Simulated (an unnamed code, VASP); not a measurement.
# KI3 in VASP and in the unnamed code

```
CELL_PARAMETERS angstrom
7.05796 0.00000 0.00000
-3.52898 6.11237 0.00000
0.00000 0.00000 8.24331
ATOMIC_POSITIONS crystal
K 0.33333 0.66667 0.25000
K 0.66667 0.33333 0.75000
I 0.83307 0.66613 0.25000
I 0.16693 0.83307 0.75000
I 0.33387 0.16693 0.25000
I 0.16693 0.33387 0.75000
I 0.83307 0.16693 0.25000
I 0.66613 0.83307 0.75000
```

Alike in both runs: functional PBE; k mesh 6 × 6 × 6; occupations gaussian, width 0.1 eV; no spin polarisation.

The unnamed code relaxed the structure, and its values are those at the end. VASP's run is a single point on that final structure, the one shown.

|  | VASP | unnamed code |
| --- | --- | --- |
| version | VASP 6.6.1 | unnamed code |
| potentials or method | VASP PAW PBE potentials, release 64 (K_sv, I) | scalar-relativistic, plane waves, PAW |
| plane-wave cutoff (eV) | 520 | 420 |
| valence electrons in the cell | 60 | 120 |

```tsv
	VASP	unnamed code	unnamed code less VASP
gap on the k mesh at the Fermi level (eV)	none	none	-
pressure (GPa)	0.0	0.0	0.00
```

A gap of «none» marks a metal or a gap that the smearing closes. VASP's potentials hold 60 valence electrons a cell and the unnamed code's 120, so a difference there can come from the potentials and not from the codes.

Spin-orbit coupling is off throughout.

Time and hardware:

- unnamed code: 8.0 min of wall time on 1 thread of an Arm Neoverse V2, started by `dft run input.yaml --threads 1 --pin off --max-ram 2560MiB --backend cpu --events-out ev --progress --plain --runs-dir out`.

Each run was timed once on a host shared with other jobs, which can slow it. The unnamed code's time covers its whole relaxation, of 14 steps. The unnamed code was a development build. These times show the scale of the cost.
